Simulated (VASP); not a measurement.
Set up this calculation in VASP 6.6.1, as the native input.

* Task: relaxation of cell and atoms
* Functional: PBEsol
* Potentials or basis: VASP PAW PBE potentials, release 64 (Zn)
* Cutoff: 500 eV
* k mesh: 7 × 7 × 7
* Occupations: fermi-dirac, width 0.05 eV
* Spin: no spin polarisation
* Dipole correction: no
* Further INCAR settings: ALGO = Normal; EDIFF = 1e-07; IBRION = 2; EDIFFG = -0.02; NSW = 80; ISIF = 3

The structure of Zn lies in POSCAR:

```
Zn
1.0
    3.9400000000      0.0000000000      0.0000000000
    0.0000000000      3.9400000000      0.0000000000
    0.0000000000      0.0000000000      3.9400000000
Zn
4
Direct
    0.0000000000      0.0000000000      0.0000000000
    0.0000000000      0.5000000000      0.5000000000
    0.5000000000      0.0000000000      0.5000000000
    0.5000000000      0.5000000000      0.0000000000
```

This isn't the form of Zn at room conditions, which is hcp.

These files were run (other wordings do the same):

INCAR

```
SYSTEM = Zn
PREC = Accurate
ENCUT = 500
EDIFF = 1E-7
ISMEAR = -1
SIGMA = 0.05
LREAL = .FALSE.
LASPH = .TRUE.
NELM = 120
ALGO = Normal
ISIF = 3
LWAVE = .FALSE.
LCHARG = .FALSE.
GGA = PS
IBRION = 2
NSW = 80
EDIFFG = -0.02
GGA_COMPAT = .FALSE.
NELMIN = 4
```

KPOINTS

```
Automatic mesh
0
G
  7 7 7
  0 0 0
```

Potentials or basis: VASP PAW PBE potentials, release 64 (Zn).

The run is started by

```bash
$ cat potpaw_PBE.64/Zn/POTCAR > POTCAR
$ mpirun -np 1 vasp_std > vasp.out
```

Results of the run:

```yaml
Relaxed_volume: 14.24 Å³/atom
Relaxed_cell: a = 3.847 Å, b = 3.847 Å, c = 3.847 Å, α = 90.00°, β = 90.00°, γ = 90.00°
Space_group_after_relaxing_to_0.1_Å: Fm-3m (No. 225)
Energy_gained_by_relaxing: 17.9 meV/atom
Ionic_steps: 2
Pressure_after_relaxing: 0.0 GPa
Band_gap_on_the_k_mesh: zero (bands 24 and 25 overlap by 2.35 eV)
```

Caveat: the PAW data sets were made with another functional, which shifts forces and pressure a little.

Wall time 99 s on 1 thread of Intel Xeon 8481C (shared host), peak memory 0.17 GiB.
